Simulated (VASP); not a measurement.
# Sb2S (R-3m) in VASP: single point with r2SCAN

Aim: the single point of Sb2S with r2SCAN.

Everything below comes from runs of VASP 6.6.1. Logs are shortened: lines on timing, memory, paths and dates and some standing lists are left out, and cuts for length are marked.

## 1. The cell of the first run

The structure is trigonal, space group R-3m (No. 166). The conventional cell has a = 3.952 Å, b = 3.952 Å, c = 16.956 Å, α = 90.00°, β = 90.00°, γ = 120.00°. Within 4.0 Å of Sb (site symmetry 3m) lie 4 S at 2.94 to 3.80 Å and 9 Sb at 3.00 to 3.95 Å. Within 4.0 Å of S (site symmetry -3m) lie 8 Sb at 2.94 to 3.80 Å and 6 S at 3.95 Å.

## 2. Single point, r2SCAN

Contents of POSCAR:

```
Sb2S
1.0
    1.9761444879      1.1409275520      5.6521005418
   -1.9761444879      1.1409275520      5.6521005418
    0.0000000000     -2.2818551040      5.6521005418
Sb S
2 1
Direct
    0.7757198836      0.7757198836      0.7757198836
    0.2242801164      0.2242801164      0.2242801164
    0.0000000000      0.0000000000      0.0000000000
```

Contents of INCAR.step1:

```
SYSTEM = Sb2S
PREC     = Accurate       ! precision mode
ENCUT    = 520            ! plane-wave cutoff, eV
ISMEAR   = 0              ! smearing method
SIGMA    = 0.1            ! smearing width, eV
LREAL    = .FALSE.        ! projectors in reciprocal space
LASPH    = .TRUE.         ! aspherical terms in the spheres
NELM     = 100            ! most SCF steps
NBANDS   = 15             ! bands
GGA      = PE             ! functional
ALGO     = Normal         ! electronic algorithm
EDIFF    = 1E-4           ! SCF threshold, eV
LWAVE    = .TRUE.         ! write WAVECAR
LCHARG   = .FALSE.        ! write CHGCAR
```

Contents of INCAR.step2:

```
SYSTEM = Sb2S
PREC     = Accurate       ! precision mode
ENCUT    = 520            ! plane-wave cutoff, eV
EDIFF    = 1E-6           ! SCF threshold, eV
ISMEAR   = 0              ! smearing method
SIGMA    = 0.1            ! smearing width, eV
LREAL    = .FALSE.        ! projectors in reciprocal space
LASPH    = .TRUE.         ! aspherical terms in the spheres
NELM     = 100            ! most SCF steps
ALGO     = Normal         ! electronic algorithm
ISIF     = 2              ! what is computed and relaxed
LWAVE    = .FALSE.        ! write WAVECAR
LCHARG   = .TRUE.         ! write CHGCAR
METAGGA  = R2SCAN         ! meta-GGA
LMIXTAU  = .TRUE.       
LELF     = .TRUE.         ! ELF
LVHAR    = .TRUE.       
NBANDS   = 15             ! bands
ISTART   = 1
```

Contents of KPOINTS:

```
regular mesh
0
G
  12 12 12
  0 0 0
```

Potentials or basis: VASP PAW PBE potentials, release 64 (Sb, S).

Started as:

```console
$ cat potpaw_PBE.64/Sb/POTCAR potpaw_PBE.64/S/POTCAR > POTCAR
$ cp INCAR.step1 INCAR
$ mpirun -np 1 vasp_std > vasp.out
$ cp INCAR.step2 INCAR
$ mpirun -np 1 vasp_std > vasp.out
```

OUTCAR:

```text
SYSTEM = Sb2S
   PREC = Accurate
   ENCUT = 520
   EDIFF = 1E-6
   ISMEAR = 0
   LREAL = .FALSE.
   LASPH = .TRUE.
   NELM = 100
   ISIF = 2
   METAGGA = R2SCAN
   ISTART = 1

 ion  position               nearest neighbor table
   1  0.776  0.776  0.776-   3 2.94   3 2.94   3 2.94   2 3.00   2 3.00   2 3.00
   2  0.224  0.224  0.224-   3 2.94   3 2.94   3 2.94   1 3.00   1 3.00   1 3.00
   3  0.000  0.000  0.000-   1 2.94   2 2.94   1 2.94   1 2.94   2 2.94   2 2.94

  LATTYP: Found a trigonal (rhomboedric) cell.
 ALAT       =     6.0953345479
 COS(alpha) =     0.7897808422

  Lattice vectors:

 A1 = (   1.9761444879,   1.1409275520,   5.6521005418)
 A2 = (  -1.9761444879,   1.1409275520,   5.6521005418)
 A3 = (   0.0000000000,  -2.2818551040,   5.6521005418)

Analysis of symmetry for initial positions (statically):
=====================================================================
 Subroutine PRICEL returns:
 Original cell was already a primitive cell.

 Routine SETGRP: Setting up the symmetry group for a
 trigonal (rhombohedral) supercell.

 Subroutine GETGRP returns: Found 12 space group operations
 (whereof 12 operations were pure point group operations)
 out of a pool of 12 trial point group operations.

The static configuration has the point symmetry D_3d.

Analysis of symmetry for dynamics (positions and initial velocities):
=====================================================================
 Subroutine PRICEL returns:
 Original cell was already a primitive cell.

 Routine SETGRP: Setting up the symmetry group for a
 trigonal (rhombohedral) supercell.

 Subroutine GETGRP returns: Found 12 space group operations
 (whereof 12 operations were pure point group operations)
 out of a pool of 12 trial point group operations.

The dynamic configuration has the point symmetry D_3d.

 Subroutine INISYM returns: Found 12 space group operations
 (whereof 12 operations are pure point group operations),
 and found     1 'primitive' translations

----------------------------------------------------------------------------------------

                                     Primitive cell

  volume of cell :      76.4606

  direct lattice vectors                    reciprocal lattice vectors
     1.976144488  1.140927552  5.652100542     0.253017936  0.146079974  0.058975125
    -1.976144488  1.140927552  5.652100542    -0.253017936  0.146079974  0.058975125
     0.000000000 -2.281855104  5.652100542     0.000000000 -0.292159947  0.058975125

  length of vectors
     6.095334548  6.095334548  6.095334548     0.298052848  0.298052848  0.298052848

[... 97 lines left out ...]
   ISMEAR =     0;   SIGMA  =   0.10  broadening in eV -4-tet -1-fermi 0-gaus
   EFERMI_NEDOS =   21; number of points for ismear=-14 and -15
   IALGO  =     38    algorithm
   IMIX   =      4    mixing-type and parameters
     AMIX     =   0.40;   BMIX     =  1.00
     AMIX_MAG =   1.60;   BMIX_MAG =  1.00
  volume/ion in A,a.u.               =      25.49       171.99
  Fermi-wavevector in a.u.,A,eV,Ry     =   0.971931  1.836684 12.852747  0.944650
  Thomas-Fermi vector in A             =   2.102189
   LORBIT       =      0    0 simple, 1 ext, 2 COOP (PROOUT), +10 PAW based schemes
   METAGGA = R2SCAN    functional components
   LHFCALC =     F    Hartree Fock is set to
   AEXX    =    0.0000 exact exchange contribution
   IVDW    =     0    specifies the selected vdW correction
   LEPSILON=     F    determine dielectric tensor
   LRPA    =     F    only Hartree local field effects (RPA)
 non-spin polarized calculation
 Gauss-broadening in eV      SIGMA  =   0.10
  energy-cutoff  :      520.00
  volume of cell :       76.46
 maximum number of plane-waves:      2091
 NGX is ok and might be reduce to    48

 number of electron      16.0000000 magnetization

 Free energy of the ion-electron system (eV)
  ---------------------------------------------------
  ext. energy  EPLUGINS =         0.00000000
  ---------------------------------------------------
  free energy    TOTEN  =       -58.79025701 eV

  energy without entropy =      -58.78078740  energy(sigma->0) =      -58.78552220

 E-fermi :   6.9969     XC(G=0): -10.3500

 val. band max:        6.9967682075   @ k =  -0.4167   0.1667   0.0833
 cond. band min:       7.0012675643   @ k =   0.4167  -0.0000   0.0000
 fundamental gap:      0.0044993568
 Fermi energy:         6.9969014896

 k-point     1 :       0.0000    0.0000    0.0000
  band No.  band energies     occupation
      1      -7.8047      2.00000
      2      -3.8821      2.00000
      3      -1.7144      2.00000
      4       4.5981      2.00000
      5       4.5981      2.00000
      6       5.8807      2.00000
      7       5.9894      2.00000
      8       6.8504      1.96166
      9       6.8504      1.96166
     10       9.8868      0.00000
     11       9.8868      0.00000
     12      12.0257      0.00000
     13      13.9606      0.00000
     14      13.9606      0.00000
[... 401 lines left out ...]
      2      -2.7193      2.00000
      3      -2.2962      2.00000
      4       1.5028      2.00000
      5       2.5303      2.00000
      6       3.2808      2.00000
      7       4.0589      2.00000
      8       5.4753      2.00000
      9       7.9537      0.00000
     10       9.2360      0.00000
     11      10.4664      0.00000
     12      11.2171      0.00000
     13      14.5028      0.00000
     14      15.2184      0.00000
     15      16.1982      0.00000

 [... further k-points ...]

------------------------ aborting loop because EDIFF is reached ----------------------------------------

  FORCE on cell =-STRESS in cart. coord.  units (eV):
  Direction    XX          YY          ZZ          XY          YZ          ZX
  --------------------------------------------------------------------------------------
  -------------------------------------------------------------------------------------
  Total       -0.0283201     -0.0283201     -0.0442071      0.0000000      0.0000000      0.0000000
  in kB       -0.5934277     -0.5934277     -0.9263283      0.0000000      0.0000000      0.0000000
  external PRESSURE =      -0.7043946 kB  Pullay stress =       0.0000000 kB

 VOLUME and BASIS-vectors are now :
 -----------------------------------------------------------------------------
  energy-cutoff  :      520.00
  volume of cell :       76.46
      direct lattice vectors                 reciprocal lattice vectors
     1.976144488  1.140927552  5.652100542     0.253017936  0.146079974  0.058975125
    -1.976144488  1.140927552  5.652100542    -0.253017936  0.146079974  0.058975125
     0.000000000 -2.281855104  5.652100542     0.000000000 -0.292159947  0.058975125

 POSITION                                       TOTAL-FORCE (eV/Angst)
 -----------------------------------------------------------------------------------
      0.00000      0.00000     13.15334         0.000000      0.000000     -0.016271
      0.00000      0.00000      3.80296         0.000000     -0.000000      0.016271
      0.00000      0.00000      0.00000         0.000000      0.000000     -0.000000
 -----------------------------------------------------------------------------------
    total drift:                               -0.000000      0.000000     -0.000000

  FREE ENERGIE OF THE ION-ELECTRON SYSTEM (eV)
  ---------------------------------------------------
  free  energy   TOTEN  =       -58.7902570078 eV

  energy  without entropy=      -58.7807874004  energy(sigma->0) =      -58.78552220
```

OUTCAR.step1:

```text
SYSTEM = Sb2S
   PREC = Accurate
   ENCUT = 520
   ISMEAR = 0
   LREAL = .FALSE.
   LASPH = .TRUE.
   NELM = 100
[... 657 lines left out ...]
      0.00000      0.00000     13.15334         0.000000     -0.000000     -0.234294
      0.00000      0.00000      3.80296         0.000000      0.000000      0.234294
      0.00000      0.00000      0.00000         0.000000      0.000000      0.000000
 -----------------------------------------------------------------------------------
    total drift:                                0.000000      0.000000      0.000000

  FREE ENERGIE OF THE ION-ELECTRON SYSTEM (eV)
  ---------------------------------------------------
  free  energy   TOTEN  =       -11.9077723233 eV

  energy  without entropy=      -11.8980293582  energy(sigma->0) =      -11.90290084
```

OSZICAR.step1:

```text
N       E                     dE             d eps       ncg     rms          rms(c)
DAV:   1     0.618668661886E+02    0.61867E+02   -0.55007E+03  5670   0.852E+02
DAV:   2    -0.752572037171E+01   -0.69393E+02   -0.63757E+02  7590   0.139E+02
DAV:   3    -0.120535755216E+02   -0.45279E+01   -0.44393E+01  7238   0.382E+01
DAV:   4    -0.120983268255E+02   -0.44751E-01   -0.44707E-01  7105   0.463E+00
DAV:   5    -0.120989304555E+02   -0.60363E-03   -0.60361E-03  7497   0.565E-01    0.747E+00
DAV:   6    -0.119064367831E+02    0.19249E+00   -0.38936E-01  6975   0.396E+00    0.435E+00
DAV:   7    -0.119070183572E+02   -0.58157E-03   -0.88528E-02  6503   0.168E+00    0.186E+00
DAV:   8    -0.119078168413E+02   -0.79848E-03   -0.92463E-03  7665   0.583E-01    0.168E-01
DAV:   9    -0.119077723233E+02    0.44518E-04   -0.77101E-04  7175   0.196E-01
   1 F= -.11907772E+02 E0= -.11902901E+02  d E =-.974297E-02
```

Run time: 10 min. Hardware: 1 thread of Intel Xeon Platinum 8488C (Sapphire Rapids), shared host; peak memory 0.5 GiB.

What came out:

```
Free energy            : -58.7903 eV
Pressure               : -0.1 GPa
Largest force          : 0.016 eV/Å
Band gap on the k mesh : zero (bands 8 and 9 overlap by 2.05 eV)
```

Forces in eV/Å, atoms in the order of the input:
```
Sb   0.000  0.000 -0.016
Sb   0.000  0.000  0.016
S    0.000  0.000  0.000
```

Caveat: the PAW data sets were made with another functional, which shifts forces and pressure a little; spin-orbit coupling is left out, which moves the levels of the heavy elements.
